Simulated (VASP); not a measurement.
A run of VASP 6.6.1 is set up as follows.

Contents of INCAR:

```
ALGO     = Normal         # electronic algorithm
EDIFF    = 1E-6           # SCF threshold, eV
ENCUT    = 520            # plane-wave cutoff, eV
GGA      = PE             # functional
GGA_COMPAT= F            
ISIF     = 2              # what is computed and relaxed
ISMEAR   = -1             # smearing method
LASPH    = T              # aspherical terms in the spheres
LCHARG   = F              # write CHGCAR
LREAL    = Auto         
LWAVE    = F              # write WAVECAR
NBANDS   = 85             # bands
NELM     = 120            # most SCF steps
PREC     = Accurate       # precision mode
SIGMA    = 0.01           # smearing width, eV
```

The input KPOINTS:

```
k-points
0
Gamma
  1 1 1
```

File POSCAR:

```
Si15H2C16
1.0
    6.1879230256      0.0000000581      0.0000000000
   -3.0939615631      5.3588985078      0.0000000000
    0.0000000000      0.0000000000     10.1287833594
Si C H
15 16 2
Direct
    0.3374390193      0.1659490021      0.9373944298
   -0.0026779449     -0.0048180951      0.6879341454
    0.0046712557      0.0007066296      0.1904405630
    0.3365668745      0.6652645079      0.9378015444
    0.1620090324      0.8316017721      0.4389942948
   -0.0028533059      0.4978683322      0.6880415100
    0.0048683018      0.5043148582      0.1905550841
    0.8364889851      0.1657933767      0.9379181686
    0.6572032808      0.3298722971      0.4367141443
    0.4997670107     -0.0026950363      0.6873015882
    0.5034872340      0.0017398649      0.1870129009
    0.8377694058      0.6656793694      0.9381156769
    0.6609918239      0.8309252768      0.4369414251
    0.4939843288      0.4955771041      0.6851907276
    0.5114779359      0.5060612717      0.1890876219
    0.3330868391      0.1631912657      0.7498040548
    0.1790578203      0.3405489639      0.2370091113
   -0.0132665957     -0.0192781905      0.5027537921
    0.0044633310      0.0015977945      0.0011225974
    0.3323211764      0.6633780820      0.7504164838
    0.1708044425      0.8368206519      0.2513039700
   -0.0126131665      0.5052301302      0.5032230201
    0.0036417668      0.4993275425      0.0022401349
    0.8339424869      0.1636308236      0.7506201483
    0.6712106162      0.3349820579      0.2499006170
    0.4963573080     -0.0020617866      0.5010017930
    0.5025680780     -0.0005324453      0.0006332301
    0.8329035459      0.6635590683      0.7523052460
    0.6710505051      0.8389465362      0.2494538067
    0.5163903116      0.5098625764      0.5007462465
    0.5040634192      0.5000003259      0.0004515573
    0.0933591227      0.1725980342      0.4640453412
    0.0876276636      0.4161095219      0.4628505847
```

Potentials or basis: VASP PAW PBE potentials, release 64 (Si, C, H).

The run is started by

```bash
$ cat potpaw_PBE.64/Si/POTCAR potpaw_PBE.64/C/POTCAR potpaw_PBE.64/H/POTCAR > POTCAR
$ mpirun -np 1 vasp_gam > vasp.out
```

Task: Estimate the pressure.

Result: 5.1 GPa.

Task: What does it give for the largest force?

Result: 1.920 eV/Å.

Forces on the atoms (eV/Å):
```
Si  -0.252  0.220  0.626
Si   0.094  0.166  0.672
Si  -0.095  0.926  0.412
Si   0.026 -0.080  0.630
Si   0.348 -0.049 -0.084
Si   0.248 -0.183  0.612
Si   0.627 -0.389  0.575
Si   0.029  0.057  0.647
Si  -0.032 -0.184 -0.082
Si  -0.025 -0.012  0.512
Si  -0.082  0.103  0.499
Si  -0.506 -0.030  1.180
Si  -0.553 -0.124 -0.292
Si  -0.028 -0.159  0.772
Si  -0.985 -0.501  0.388
C   -0.153  0.036 -0.585
C    0.007 -0.099 -1.917
C    0.405  0.890  0.090
C    0.060 -0.221 -0.557
C   -0.178  0.062 -0.574
C   -0.135 -0.273 -0.070
C    0.492 -0.108 -0.052
C   -0.013  0.007 -0.705
C   -0.132  0.087 -0.547
C    0.117  0.085 -0.080
C   -0.163 -0.015 -0.695
C    0.064 -0.056 -0.448
C   -0.209  0.008 -1.306
C    0.363 -0.183  0.000
C    1.224  0.556  0.202
C    0.384  0.157 -0.689
H   -0.064 -1.248  0.458
H   -0.884  0.552  0.409
```

Caveat: the k points lie up to 1.17 Å⁻¹ apart, too coarse for converged energies, forces and pressures.

Run time: the PBE single point behind this (33 atoms in its input) took 3.4 min of wall time on one MPI rank of Intel Xeon 8481C. The host was shared with other jobs.
